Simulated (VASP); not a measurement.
Al2O3:

```
Al O
1.0
     3.01748    0.00000    0.00000
    -1.50874    2.61322    0.00000
     0.00000    0.00000    7.57464
Al O
2 3
Direct
  0.00000 0.00000 0.72205
  0.00000 0.00000 0.27795
  0.00000 0.00000 0.50000
  0.66667 0.33333 0.80055
  0.33333 0.66667 0.19945
```

| Quantity | Value |
| --- | --- |
| Program | VASP 6.6.1 |
| Task | relaxation of cell and atoms |
| Functional | PBEsol |
| Dispersion | D4 |
| Potentials or basis | VASP PAW PBE potentials, release 64 (Al, O) |
| Cutoff | 600 eV |
| k mesh | 10 × 10 × 4 |
| Occupations | fermi-dirac, width 0.05 eV |
| Spin | no spin polarisation |

At the start: pressure -5.2 GPa; volume 11.95 Å³/atom.

Problem. How do energy, volume and symmetry change on relaxing?

Solution. Over 22 steps the energy falls by 7.7 meV/atom and the volume is 11.24 Å³/atom (-5.9 %); space group P-3m1 (No. 164, to 0.1 Å) before and after.

The path:
```
step  energy change (eV)  largest force (eV/Å)  pressure (GPa)  volume (Å³)
   1              0.0000                0.1977           -5.18        59.73
   2             -0.0062                0.3747            5.06        56.45
   3             -0.0311                0.1489           -0.05        57.96
   4             -0.0298                0.3445           -0.13        57.77
   5             -0.0323                0.1149           -0.11        57.89
   6             -0.0332                0.0472           -0.04        57.79
   7             -0.0332                0.0488           -0.02        57.75
   8             -0.0336                0.0454           -0.07        57.71
   9             -0.0346                0.0351           -0.20        57.57
  10             -0.0363                0.0206           -0.46        57.31
  11             -0.0375                0.0704           -1.00        56.78
  12             -0.0377                0.0682           -0.92        56.73
  13             -0.0382                0.0577           -0.70        56.58
  14             -0.0386                0.0393           -0.20        56.27
  15             -0.0386                0.0405           -0.19        56.26
  16             -0.0386                0.0445           -0.15        56.22
  17             -0.0386                0.0428           -0.16        56.24
  18             -0.0386                0.0259           -0.15        56.23
  19             -0.0387                0.0173           -0.09        56.21
  20             -0.0387                0.0157           -0.09        56.21
  21             -0.0387                0.0106           -0.04        56.20
  22             -0.0387                0.0042            0.03        56.19
```

Final structure:
```xyz
5
Lattice="2.9781 0.0000 0.0000 -1.4891 2.5791 0.0000 0.0000 0.0000 7.3150" Properties=species:S:1:pos:R:3 pbc="T T T"
Al    0.0000    0.0000    5.3282
Al    0.0000    0.0000    1.9868
O     0.0000    0.0000    3.6575
O     1.4891    0.8597    5.9218
O     0.0000    1.7194    1.3931
```

Caveat: the PAW data sets were made with another functional, which shifts forces and pressure a little.

Cost: the PBEsol+D4 cell relaxation behind this (5 atoms in its input) needed 2.9 min (wall time) on one MPI rank of Intel Xeon 6975P-C (Granite Rapids). The command was `mpirun -np 1 vasp_std > vasp.out`. The host was shared with other jobs, which can slow a run.
